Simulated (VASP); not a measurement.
# ZrGa2S2 (P4mm) in VASP: further runs, part 2 of 3

VASP 6.6.1.

## (3) Single point, PBE

This run uses another cell than the first one, of 24.85 Å³/atom.

INCAR

```
PREC = Accurate ; ENCUT = 520
EDIFF = 1E-6 ; ISMEAR = 0
SIGMA = 0.1 ; LREAL = F
LASPH = T ; NELM = 100
ALGO = Normal ; ISIF = 2
LWAVE = F ; LCHARG = F
GGA = PE ; NBANDS = 33
```

KPOINTS

```
regular mesh
0
Gamma
  4 4 4
```

POSCAR

```
ZrGa2S2
1.0
    4.4283012400      0.0000000000      0.0000000000
    0.0000000000      4.4283012400      0.0000000000
    0.0000000000      0.0000000000      6.3355147000
Zr Ga S
1 2 2
Direct
    0.5000000000      0.5000000000      0.6554381500
    0.5000000000      0.0000000000      0.8125503100
    0.0000000000      0.5000000000      0.8125503100
    0.5000000000      0.0000000000      0.4035034600
    0.0000000000      0.5000000000      0.4035034600
```

Potentials or basis: VASP PAW PBE potentials, release 64 (Zr_sv, Ga_d, S).

Run with:

```
$ cat potpaw_PBE.64/Zr_sv/POTCAR potpaw_PBE.64/Ga_d/POTCAR potpaw_PBE.64/S/POTCAR > POTCAR
$ mpirun -np 1 vasp_std > vasp.out
```

OUTCAR:

```text
PREC = Accurate
   ENCUT = 520
   EDIFF = 1E-6
   ISMEAR = 0
   LREAL = F
   LASPH = T
   NELM = 100
   ISIF = 2
   GGA = PE

 ion  position               nearest neighbor table
   1  0.500  0.500  0.655-   2 2.43   3 2.43   2 2.43   3 2.43   4 2.73   4 2.73   5 2.73   5 2.73

   2  0.500  0.000  0.813-   1 2.43   1 2.43   4 2.59
   3  0.000  0.500  0.813-   1 2.43   1 2.43   5 2.59
   4  0.500  0.000  0.404-   2 2.59   1 2.73   1 2.73
   5  0.000  0.500  0.404-   3 2.59   1 2.73   1 2.73

  LATTYP: Found a simple tetragonal cell.
 ALAT       =     4.4283012400
 C/A-ratio  =     1.4306873802

  Lattice vectors:

 A1 = (   4.4283012400,   0.0000000000,   0.0000000000)
 A2 = (   0.0000000000,   4.4283012400,   0.0000000000)
 A3 = (   0.0000000000,   0.0000000000,   6.3355147000)

Analysis of symmetry for initial positions (statically):
=====================================================================
 Subroutine PRICEL returns:
 Original cell was already a primitive cell.

 Routine SETGRP: Setting up the symmetry group for a
 simple tetragonal supercell.

 Subroutine GETGRP returns: Found  8 space group operations
 (whereof  8 operations were pure point group operations)
 out of a pool of 16 trial point group operations.

The static configuration has the point symmetry C_4v.

Analysis of symmetry for dynamics (positions and initial velocities):
=====================================================================
 Subroutine PRICEL returns:
 Original cell was already a primitive cell.

 Routine SETGRP: Setting up the symmetry group for a
 simple tetragonal supercell.

 Subroutine GETGRP returns: Found  8 space group operations
 (whereof  8 operations were pure point group operations)
 out of a pool of 16 trial point group operations.

The dynamic configuration has the point symmetry C_4v.

 Subroutine INISYM returns: Found  8 space group operations
 (whereof  8 operations are pure point group operations),
 and found     1 'primitive' translations

----------------------------------------------------------------------------------------

                                     Primitive cell

  volume of cell :     124.2385

  direct lattice vectors                    reciprocal lattice vectors
     4.428301240  0.000000000  0.000000000     0.225820229  0.000000000  0.000000000
     0.000000000  4.428301240  0.000000000     0.000000000  0.225820229  0.000000000
     0.000000000  0.000000000  6.335514700     0.000000000  0.000000000  0.157840372

  length of vectors
     4.428301240  4.428301240  6.335514700     0.225820229  0.225820229  0.157840372

  position of ions in fractional coordinates (direct lattice)
     0.500000000  0.500000000  0.655438150
     0.500000000  0.000000000  0.812550310
     0.000000000  0.500000000  0.812550310
     0.500000000  0.000000000  0.403503460
     0.000000000  0.500000000  0.403503460

  ion indices of the primitive-cell ions
   primitive index   ion index
                 1           1
                 2           2
                 3           3
                 4           4
[... 22 lines left out ...]

 Subroutine IBZKPT returns following result:
 ===========================================

 Found     18 irreducible k-points:

 Following reciprocal coordinates:
            Coordinates               Weight
  0.000000  0.000000  0.000000      1.000000
  0.250000  0.000000  0.000000      4.000000
  0.500000  0.000000  0.000000      2.000000
  0.250000  0.250000  0.000000      4.000000
  0.500000  0.250000  0.000000      4.000000
  0.500000  0.500000  0.000000      1.000000
[... 10 lines left out ...]
  0.500000  0.250000  0.500000      4.000000
  0.500000  0.500000  0.500000      1.000000
   k-points           NKPTS =     18   k-points in BZ     NKDIM =     18   number of bands    NBANDS=     33
   number of dos      NEDOS =    301   number of ions     NIONS =      5
   total plane-waves  NPLWV =  62208
   dimension x,y,z NGX =    36 NGY =   36 NGZ =   48
   dimension x,y,z NGXF=    72 NGYF=   72 NGZF=   96
   ions per type =               1   2   2
   NGX,Y,Z   is equivalent  to a cutoff of  13.52, 13.52, 12.60 a.u.
   NGXF,Y,Z  is equivalent  to a cutoff of  27.03, 27.03, 25.19 a.u.
 SYSTEM =  unknown system
   PREC   = accura    normal or accurate (medium, high low for compatibility)
   ISTART =      0    job   : 0-new  1-cont  2-samecut
   ICHARG =      2    charge: 1-file 2-atom 10-const
   ISPIN  =      1    spin polarized calculation?
   LNONCOLLINEAR =      F non collinear calculations
   LSORBIT =      F    spin-orbit coupling
   LASPH  =      T    aspherical Exc in radial PAW
   ENCUT  =  520.0 eV  38.22 Ry    6.18 a.u.   8.23  8.23 11.78*2*pi/ulx,y,z
   NELM   =    100;   NELMIN=  2; NELMDL= -5     # of ELM steps
   EDIFF  = 0.1E-05   stopping-criterion for ELM
   LREAL  =      F    real-space projection
   EDIFFG = 0.1E-04   stopping-criterion for IOM
   NSW    =      0    number of steps for IOM
   IBRION =     -1    ionic relax: 0-MD 1-quasi-New 2-CG
   NFREE  =      0    steps in history (QN), initial steepest desc. (CG)
   ISIF   =      2    stress and relaxation
   ISYM   =      2    0-nonsym 1-usesym 2-fastsym
   POTIM  = 0.5000    time-step for ionic-motion
   TEBEG  =    0.0;   TEEND  =   0.0 temperature during run
   PSTRESS=    0.0 pullay stress
   NELECT =      50.0000    total number of electrons
   NUPDOWN=      -1.0000    fix difference up-down
   EMIN   =  10.00;   EMAX   =-10.00  energy-range for DOS
   EFERMI =   0.00;   METHOD = LEGACY
   ISMEAR =     0;   SIGMA  =   0.10  broadening in eV -4-tet -1-fermi 0-gaus
   EFERMI_NEDOS =   21; number of points for ismear=-14 and -15
   IALGO  =     38    algorithm
   IMIX   =      4    mixing-type and parameters
     AMIX     =   0.40;   BMIX     =  1.00
     AMIX_MAG =   1.60;   BMIX_MAG =  1.00
  volume/ion in A,a.u.               =      24.85       167.68
  Fermi-wavevector in a.u.,A,eV,Ry     =   1.208684  2.284081 19.876981  1.460917
  Thomas-Fermi vector in A             =   2.344284
   LORBIT       =      0    0 simple, 1 ext, 2 COOP (PROOUT), +10 PAW based schemes
   GGA     = PE    functional components
   LHFCALC =     F    Hartree Fock is set to
   AEXX    =    0.0000 exact exchange contribution
   IVDW    =     0    specifies the selected vdW correction
   LEPSILON=     F    determine dielectric tensor
   LRPA    =     F    only Hartree local field effects (RPA)
 non-spin polarized calculation
 Gauss-broadening in eV      SIGMA  =   0.10
  energy-cutoff  :      520.00
  volume of cell :      124.24
 maximum number of plane-waves:      3368
 NGX is ok and might be reduce to    36

 number of electron      49.9999966 magnetization

 Free energy of the ion-electron system (eV)
  ---------------------------------------------------
  ext. energy  EPLUGINS =         0.00000000
  ---------------------------------------------------
  free energy    TOTEN  =       -20.59496132 eV

  energy without entropy =      -20.55476773  energy(sigma->0) =      -20.57486452

 E-fermi :   3.7818     XC(G=0):  -9.0930

 val. band max:        3.7454612290   @ k =   0.2500   0.0000   0.5000
 cond. band min:       3.7839141408   @ k =   0.2500   0.2500   0.0000
 fundamental gap:      0.0384529119
 Fermi energy:         3.7817515896

 k-point     1 :       0.0000    0.0000    0.0000
  band No.  band energies     occupation
      1     -45.0864      2.00000
      2     -23.3591      2.00000
      3     -23.3591      2.00000
      4     -23.2112      2.00000
      5     -11.2238      2.00000
      6     -11.2123      2.00000
[... 637 lines left out ...]
     32       8.3142      0.00000
     33       8.3142      0.00000

------------------------ aborting loop because EDIFF is reached ----------------------------------------

  FORCE on cell =-STRESS in cart. coord.  units (eV):
  Direction    XX          YY          ZZ          XY          YZ          ZX
  --------------------------------------------------------------------------------------
  -------------------------------------------------------------------------------------
  Total       10.4174612     10.4174612      0.8655768      0.0000000     -0.0000000      0.0000000
  in kB      134.3433757    134.3433757     11.1624619      0.0000000     -0.0000000      0.0000000
  external PRESSURE =      93.2830711 kB  Pullay stress =       0.0000000 kB

 VOLUME and BASIS-vectors are now :
 -----------------------------------------------------------------------------
  energy-cutoff  :      520.00
  volume of cell :      124.24
      direct lattice vectors                 reciprocal lattice vectors
     4.428301240  0.000000000  0.000000000     0.225820229  0.000000000  0.000000000
     0.000000000  4.428301240  0.000000000     0.000000000  0.225820229  0.000000000
     0.000000000  0.000000000  6.335514700     0.000000000  0.000000000  0.157840372

 POSITION                                       TOTAL-FORCE (eV/Angst)
 -----------------------------------------------------------------------------------
      2.21415      2.21415      4.15254         0.000000      0.000000     -8.872970
      2.21415      0.00000      5.14792         0.000000     -0.000000      3.132258
      0.00000      2.21415      5.14792         0.000000     -0.000000      3.132258
      2.21415      0.00000      2.55640         0.000000     -0.000000      1.304227
      0.00000      2.21415      2.55640         0.000000     -0.000000      1.304227
 -----------------------------------------------------------------------------------
    total drift:                                0.000000      0.000000     -0.000371

  FREE ENERGIE OF THE ION-ELECTRON SYSTEM (eV)
  ---------------------------------------------------
  free  energy   TOTEN  =       -20.5949613166 eV

  energy  without entropy=      -20.5547677277  energy(sigma->0) =      -20.57486452
```

OSZICAR:

```text
N       E                     dE             d eps       ncg     rms          rms(c)
DAV:   1     0.510325423323E+03    0.51033E+03   -0.23526E+04  1294   0.204E+03
DAV:   2     0.512847175042E+02   -0.45904E+03   -0.44018E+03  1292   0.573E+02
DAV:   3    -0.150178680759E+02   -0.66303E+02   -0.64146E+02  1623   0.162E+02
DAV:   4    -0.210338777963E+02   -0.60160E+01   -0.59581E+01  2036   0.419E+01
DAV:   5    -0.212935157113E+02   -0.25964E+00   -0.25946E+00  1728   0.656E+00    0.179E+01
DAV:   6    -0.212114641926E+02    0.82052E-01   -0.59233E+00  1880   0.112E+01    0.103E+01
DAV:   7    -0.208019812801E+02    0.40948E+00   -0.32096E+00  1609   0.740E+00    0.624E+00
DAV:   8    -0.205874394341E+02    0.21454E+00   -0.10453E+00  1646   0.468E+00    0.990E-01
DAV:   9    -0.205938847734E+02   -0.64453E-02   -0.73870E-02  1641   0.153E+00    0.562E-01
DAV:  10    -0.205943036702E+02   -0.41890E-03   -0.62327E-03  1784   0.467E-01    0.316E-01
DAV:  11    -0.205947155989E+02   -0.41193E-03   -0.17262E-03  1403   0.238E-01    0.804E-02
DAV:  12    -0.205948890260E+02   -0.17343E-03   -0.25104E-04  1773   0.105E-01    0.324E-02
DAV:  13    -0.205949411598E+02   -0.52134E-04   -0.53781E-05  1396   0.391E-02    0.135E-02
DAV:  14    -0.205949610236E+02   -0.19864E-04   -0.26701E-05  1364   0.220E-02    0.717E-03
DAV:  15    -0.205949613166E+02   -0.29307E-06   -0.11412E-06  1133   0.744E-03
   1 F= -.20594961E+02 E0= -.20574865E+02  d E =-.401936E-01
```

It took 50 s on 1 thread of AMD EPYC 9R45 (Zen 5), shared host; peak memory 0.24 GiB.

Results:

```
Free energy            : -20.5950 eV
Pressure               : 9.3 GPa
Largest force          : 8.873 eV/Å
Band gap on the k mesh : zero (bands 25 and 26 overlap by 0.35 eV)
```

Forces in eV/Å, atoms in the order of the input:
```
Zr   0.000  0.000 -8.873
Ga   0.000  0.000  3.132
Ga   0.000  0.000  3.132
S    0.000  0.000  1.304
S    0.000  0.000  1.304
```

Levels at points of the mesh, in eV from the Fermi level:
| k point | band 22 | band 23 | band 24 | band 25 | band 26 | band 27 | band 28 | band 29 |
| --- | --- | --- | --- | --- | --- | --- | --- | --- |
| (0.00, 0.00, 0.00) | -1.35 | -1.35 | -0.85 | 0.27 | 0.27 | 0.74 | 0.80 | 3.93 |
| (0.50, 0.00, 0.00) | -2.47 | -2.44 | -2.01 | 0.07 | 0.32 | 0.39 | 1.31 | 2.63 |
| (0.50, 0.50, 0.00) | -2.94 | -1.89 | -1.53 | -1.31 | 0.88 | 1.08 | 1.96 | 2.75 |
| (0.00, 0.00, 0.50) | -1.27 | -1.27 | -0.28 | 0.03 | 0.26 | 0.26 | 0.81 | 3.14 |
| (0.50, 0.00, 0.50) | -2.40 | -1.99 | -1.77 | 0.19 | 0.23 | 0.26 | 0.65 | 2.01 |
| (0.50, 0.50, 0.50) | -2.22 | -2.21 | -1.66 | -1.52 | 0.89 | 1.22 | 1.92 | 2.65 |

Caveat: the stress differs along the axes, from 1 to 13 GPa; forces of over 1 eV/Å act on the atoms, so gaps and moduli don't describe the material at rest.

## (4) Single point, PBE

INCAR

```
SYSTEM = ZrGa2S2
PREC = Accurate ; ENCUT = 520
EDIFF = 1E-6 ; ISMEAR = 0
SIGMA = 0.1 ; LREAL = .False.
LASPH = .True. ; NELM = 60
ALGO = Normal ; ISIF = 2
LWAVE = .False. ; LCHARG = .True.
GGA = PE ; LELF = .True.
LVHAR = .True. ; NBANDS = 33
```

KPOINTS

```
Automatic mesh
0
Gamma
  8 8 8
  0 0 0
```

POSCAR

```
ZrGa2S2
1.0
    4.5546456231      0.0000000000      0.0000000000
    0.0000000000      4.5546456231      0.0000000000
    0.0000000000      0.0000000000      5.4291249469
Zr Ga S
1 2 2
Direct
    0.5000000000      0.5000000000      0.5497237863
    0.5000000000      0.0000000000      0.9179173869
    0.0000000000      0.5000000000      0.9179173869
    0.5000000000      0.0000000000      0.3509935649
    0.0000000000      0.5000000000      0.3509935649
```

Run with:

```
$ cat potpaw_PBE.64/Zr_sv/POTCAR potpaw_PBE.64/Ga_d/POTCAR potpaw_PBE.64/S/POTCAR > POTCAR
$ mpirun -np 1 vasp_std > vasp.out
```

Run time: 2.7 min. Hardware: 1 thread of AMD EPYC 9R45 (Zen 5), shared host; peak memory 0.36 GiB.

Results (log left out):

```yaml
Free_energy: -25.2832 eV
Pressure: 0.0 GPa
Largest_force: 0.009 eV/Å
Band_gap_on_the_k_mesh: zero (bands 25 and 26 overlap by 1.42 eV)
```

Forces on the atoms (eV/Å):
```
Zr   0.000  0.000 -0.009
Ga   0.000  0.000 -0.003
Ga   0.000  0.000 -0.003
S    0.000  0.000  0.007
S    0.000  0.000  0.007
```

Levels at points of the mesh, in eV from the Fermi level:
```csv
k point,band 23,band 24,band 25,band 26,band 27,band 28
"(0.00, 0.00, 0.00)",-1.42,-1.42,0.02,0.02,0.60,0.95
"(0.50, 0.00, 0.00)",-2.97,-2.45,0.37,0.44,2.00,2.20
"(0.50, 0.50, 0.00)",-3.02,-1.65,-0.45,0.24,1.27,1.47
"(0.00, 0.00, 0.50)",-1.10,-0.03,-0.03,0.63,1.02,1.05
"(0.50, 0.00, 0.50)",-1.85,-1.50,0.82,0.91,0.91,1.04
"(0.50, 0.50, 0.50)",-1.95,-1.25,-1.25,0.29,0.76,1.54
```

## (5) Relaxation of cell and atoms, PBE

This run uses another cell than the first one, of 24.85 Å³/atom.

INCAR

```
SYSTEM = ZrGa2S2
PREC = Accurate
ENCUT = 600
EDIFF = 1E-6
ISMEAR = 0
SIGMA = 0.1
LREAL = .False.
LASPH = .True.
NELM = 80
ALGO = Normal
ISIF = 3
LWAVE = .False.
LCHARG = .False.
GGA = PE
IBRION = 2
NSW = 90
EDIFFG = -0.04
```

KPOINTS

```
Automatic mesh
0
Gamma
  4 4 4
  0 0 0
```

POSCAR

```
ZrGa2S2
1.0
    4.4283012400      0.0000000000      0.0000000000
    0.0000000000      4.4283012400      0.0000000000
    0.0000000000      0.0000000000      6.3355147000
Zr Ga S
1 2 2
Direct
    0.5000000000      0.5000000000      0.6554381500
    0.5000000000      0.0000000000      0.8125503100
    0.0000000000      0.5000000000      0.8125503100
    0.5000000000      0.0000000000      0.4035034600
    0.0000000000      0.5000000000      0.4035034600
```

Run with:

```
$ cat potpaw_PBE.64/Zr_sv/POTCAR potpaw_PBE.64/Ga_d/POTCAR potpaw_PBE.64/S/POTCAR > POTCAR
$ mpirun -np 1 vasp_std > vasp.out
```

Wall time 19 min (1 thread of AMD EPYC 9R45 (Zen 5), shared host); peak memory 0.28 GiB.

Results (log left out):

* Free energy: -25.2461 eV
* Relaxed volume: 22.48 Å³/atom
* Relaxed cell: a = 4.564 Å, b = 4.564 Å, c = 5.397 Å, α = 90.00°, β = 90.00°, γ = 90.00°
* Space group after relaxing (to 0.1 Å): P4mm (No. 99)
* Energy gained by relaxing: 930.2 meV/atom
* Ionic steps: 36
* Pressure after relaxing: 0.1 GPa
* Largest force after relaxing: 0.024 eV/Å
* Band gap on the k mesh: zero (bands 25 and 26 overlap by 1.39 eV)

Forces in eV/Å, atoms in the order of the input:
```
Zr   0.000  0.000 -0.004
Ga   0.000  0.000  0.024
Ga   0.000  0.000  0.024
S    0.000  0.000 -0.022
S    0.000  0.000 -0.022
```

Stress tensor (GPa, compression positive):
```
-0.04  0.00  0.00
 0.00 -0.04  0.00
 0.00  0.00  0.27
```

Step by step:
```csv
step,energy change (eV),largest force (eV/Å),pressure (GPa),volume (Å³)
1,0.0000,8.8715,9.32,124.24
2,-3.1773,2.3123,-5.04,151.71
3,-3.1885,2.0951,-5.36,153.34
4,-3.8582,0.1616,0.25,136.48
5,-3.8592,0.1374,0.55,135.86
6,-3.8826,0.1915,-0.05,136.62
7,-3.8875,0.2271,-0.41,137.15
8,-3.9039,0.2405,-0.46,135.87
9,-3.9599,0.3267,-0.60,132.01
10,-4.1436,0.5891,-0.62,124.29
11,-3.8198,1.2325,6.49,108.80
12,-4.1745,0.7473,0.17,121.68
13,-4.2734,0.6251,1.89,115.24
14,-4.2756,0.6636,1.64,115.80
15,-4.2827,0.6055,1.71,115.57
16,-4.2900,0.4249,1.82,114.93
17,-4.3003,0.3990,1.60,115.22
18,-4.3267,0.3705,0.97,116.12
19,-4.3627,0.3391,-0.20,117.90
20,-4.3749,0.2293,-2.31,121.50
21,-4.3795,0.2702,-1.63,120.29
22,-4.3985,0.2772,-1.40,119.52
23,-4.4467,0.3620,-0.52,117.19
24,-4.5475,0.6387,1.03,112.48
25,-4.4019,0.5755,6.15,102.86
26,-4.5799,0.5828,2.51,109.34
27,-4.5924,0.5095,2.37,109.21
28,-4.6045,0.3699,2.08,108.88
29,-4.6190,0.3305,1.58,109.61
30,-4.6437,0.2153,0.22,111.82
31,-4.6461,0.2476,-0.30,112.76
32,-4.6481,0.1862,-0.16,112.64
33,-4.6499,0.0995,-0.04,112.46
34,-4.6497,0.0682,0.33,112.10
35,-4.6504,0.0298,0.13,112.29
36,-4.6508,0.0238,0.06,112.40
```

Final structure:
```yaml
crystal:
  lattice:
    - [4.56352, 0.00000, 0.00000]
    - [0.00000, 4.56352, 0.00000]
    - [0.00000, 0.00000, 5.39705]
  atoms:
    - { symbol: Zr, position: [0.50000, 0.50000, 0.55099] }
    - { symbol: Ga, position: [0.50000, 0.00000, 0.91600] }
    - { symbol: Ga, position: [0.00000, 0.50000, 0.91600] }
    - { symbol: S, position: [0.50000, 0.00000, 0.35228] }
    - { symbol: S, position: [0.00000, 0.50000, 0.35228] }
```

Levels at points of the mesh, in eV from the Fermi level:
| k point | band 22 | band 23 | band 24 | band 25 | band 26 | band 27 | band 28 | band 29 |
| --- | --- | --- | --- | --- | --- | --- | --- | --- |
| (0.00, 0.00, 0.00) | -2.18 | -1.58 | -1.58 | -0.13 | -0.13 | 0.44 | 0.82 | 4.08 |
| (0.50, 0.00, 0.00) | -3.90 | -3.11 | -2.58 | 0.18 | 0.29 | 1.86 | 2.09 | 2.60 |
| (0.50, 0.50, 0.00) | -3.96 | -3.19 | -1.77 | -0.52 | 0.09 | 1.11 | 1.36 | 2.19 |
| (0.00, 0.00, 0.50) | -1.25 | -1.25 | -0.19 | -0.19 | 0.48 | 0.94 | 0.98 | 2.56 |
| (0.50, 0.00, 0.50) | -2.48 | -1.94 | -1.59 | 0.67 | 0.76 | 0.80 | 0.84 | 1.73 |
| (0.50, 0.50, 0.50) | -2.51 | -2.06 | -1.33 | -1.33 | 0.15 | 0.61 | 1.44 | 1.44 |

(Part 2 of 3 ends here.)

The gap in the log of VASP goes by the Fermi energy; the results here count the filled bands.